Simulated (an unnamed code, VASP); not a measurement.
**CaF2: VASP beside the unnamed code**

The input INCAR:

```
SYSTEM = CaF2
PREC = Accurate
ENCUT = 520
EDIFF = 1E-8
ISMEAR = -1
SIGMA = 0.02
LREAL = .FALSE.
LASPH = .TRUE.
NELM = 120
ALGO = Normal
ISIF = 2
LWAVE = .FALSE.
LCHARG = .FALSE.
GGA = PS
LEFG = .TRUE.
NBANDS = 19
GGA_COMPAT = .FALSE.
```

File KPOINTS:

```
regular mesh
0
G
  8 8 8
  0 0 0
```

The input POSCAR:

```
CaF2
1.0
    0.0000000000      2.7129189108      2.7129189108
    2.7129189108      0.0000000000      2.7129189108
    2.7129189108      2.7129189108      0.0000000000
Ca F
1 2
Direct
    0.0000000000      0.0000000000      0.0000000000
    0.2500000000      0.2500000000      0.2500000000
    0.7500000000      0.7500000000      0.7500000000
```

Input for the unnamed code:

```yaml
crystal:
  lattice:
    - [0.0, 2.7129189108, 2.7129189108]
    - [2.7129189108, 0.0, 2.7129189108]
    - [2.7129189108, 2.7129189108, 0.0]
  atoms:
    - { symbol: Ca, position: [0.0, 0.0, 0.0] }
    - { symbol: F, position: [0.25, 0.25, 0.25] }
    - { symbol: F, position: [0.75, 0.75, 0.75] }
kpoints:
  mp_grid: { grid: [8, 8, 8] }
scf:
  occupations: { method: fermi_dirac, width: 0.02 }
hamiltonian:
  xc: pbesol
  pseudopotentials: { kind: paw }
output:
  forces: true
  stress: true
  eigenvalues: true
  efg: { contact_densities: true }
  write_density: true
  write_potential: true
  elf: true
  volumetric_format: npy
```

Change from the starting cell: volume scaled by 0.98, PAW files.

Alike in both runs: task electric field gradients; functional PBEsol; k mesh 8 × 8 × 8; occupations fermi-dirac, width 0.02 eV; no spin polarisation.

|  | VASP | unnamed code |
| --- | --- | --- |
| version | VASP 6.6.1 | unnamed code |
| potentials or method | VASP PAW PBE potentials, release 64 (Ca_sv, F) | PAW with the unnamed code's default frozen-core files, scalar-relativistic |
| plane-wave cutoff (eV) | 520 | 420 |
| valence electrons in the cell | 24 | 24 |

The unnamed code gave:

```
gap on the k mesh at the Fermi level (eV) : 7.23
pressure (GPa)                            : -0.3
```

**Question.** What did VASP give for the same quantities?

**Answer.** gap on the k mesh at the Fermi level (eV): 7.21; pressure (GPa): 0.0.

VASP's potentials were made for PBE, not for PBEsol.

Run times:

|  | VASP | unnamed code |
| --- | --- | --- |
| wall time | not given | 2.6 s |
| run on | 1 core | 1 thread |
| processor | Intel Xeon 6975P-C (Granite Rapids) | Arm Neoverse V1 |
| launch command | `mpirun -np 1 vasp_std > vasp.out` | `dft run input.yaml --threads 1 --pin off --max-ram 6144MiB --backend cpu --events-out ev --progress --plain --runs-dir out` |

Each time is that of a single run on a host shared with other jobs, which can slow it. A time includes anything else that the run computed. The unnamed code was a development build. These times show the scale of the cost.
